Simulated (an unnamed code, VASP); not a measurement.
# Two plane-wave programs on PbS

File POSCAR:

```
PbS
1.0
    0.0000000000      2.9650006778      2.9650006778
    2.9650006778      0.0000000000      2.9650006778
    2.9650006778      2.9650006778      0.0000000000
Pb S
1 1
Direct
    0.5000000000      0.5000000000      0.5000000000
    0.0000000000      0.0000000000      0.0000000000
```

File INCAR.step1:

```
PREC = Accurate
ENCUT = 520
EDIFF = 1E-5
ISMEAR = 0
SIGMA = 0.05
LREAL = F
LASPH = T
NELM = 80
ALGO = Normal
ISIF = 2
LWAVE = T
LCHARG = F
NBANDS = 17
GGA = PE
```

INCAR.step2

```
PREC = Accurate
ENCUT = 520
EDIFF = 1E-6
ISMEAR = 0
SIGMA = 0.05
LREAL = F
LASPH = T
NELM = 80
ALGO = Normal
ISIF = 2
LWAVE = F
LCHARG = F
GGA = PE
LHFCALC = T
AEXX = 0.1
HFSCREEN = 0.20787
PRECFOCK = Normal
NBANDS = 17
ISTART = 1
```

File KPOINTS:

```
regular mesh
0
Gamma
  4 4 4
```

Input for the unnamed code:

```yaml
crystal:
  lattice:
    - [0.0, 2.9650006778, 2.9650006778]
    - [2.9650006778, 0.0, 2.9650006778]
    - [2.9650006778, 2.9650006778, 0.0]
  atoms:
    - { symbol: Pb, position: [0.5, 0.5, 0.5] }
    - { symbol: S, position: [0.0, 0.0, 0.0] }
basis:
  ecutwfc: 420
  ecutrho_ratio: 4
kpoints:
  mp_grid: { grid: [4, 4, 4] }
hamiltonian:
  xc: { preset: hse06, exx: { coeff: 0.1, omega: 0.20787 } }
scf:
  occupations: { method: gaussian, width: 0.05 }
  n_extra_bands: 9
output:
  forces: true
  stress: true
  eigenvalues: true
  populations: true
  dos: { projected: true, de: 0.02 }
```

Alike in both runs: task single point; functional PBE-based screened hybrid with a share of 0.1 of exact exchange and HFSCREEN = 0.20787; k mesh 4 × 4 × 4; occupations gaussian, width 0.05 eV; no spin polarisation.

```csv
,VASP,unnamed code
version,VASP 6.6.1,unnamed code
potentials or method,"VASP PAW PBE potentials, release 64 (Pb_d, S)","scalar-relativistic, plane waves, PAW"
plane-wave cutoff (eV),520,420
valence electrons in the cell,20,20
```

```tsv
	VASP	unnamed code	unnamed code less VASP
gap on the k mesh at the Fermi level (eV)	0.53	0.52	-0.007
least direct gap on the mesh (eV)	0.53	0.52	-0.007
pressure (GPa)	1.8	1.9	+0.13
```

VASP's potentials were made for PBE, not for PBE-based screened hybrid. The unnamed code's warnings: stress exchange threshold loose, stress scf threshold loose.

The k mesh is coarse, so the values compare programs but aren't converged. Spin-orbit coupling is off throughout.

Time and hardware:

- unnamed code: 5 s of wall time on 4 threads of an Arm Neoverse V1, started by `dft run input.yaml --threads 4 --pin off --max-ram 8192MiB --backend cpu --events-out ev --progress --plain --runs-dir out`.

Each run was timed once on a shared host, so it is rough. A time includes anything else that the run computed. The unnamed code was a development build. These times show the scale of the cost.
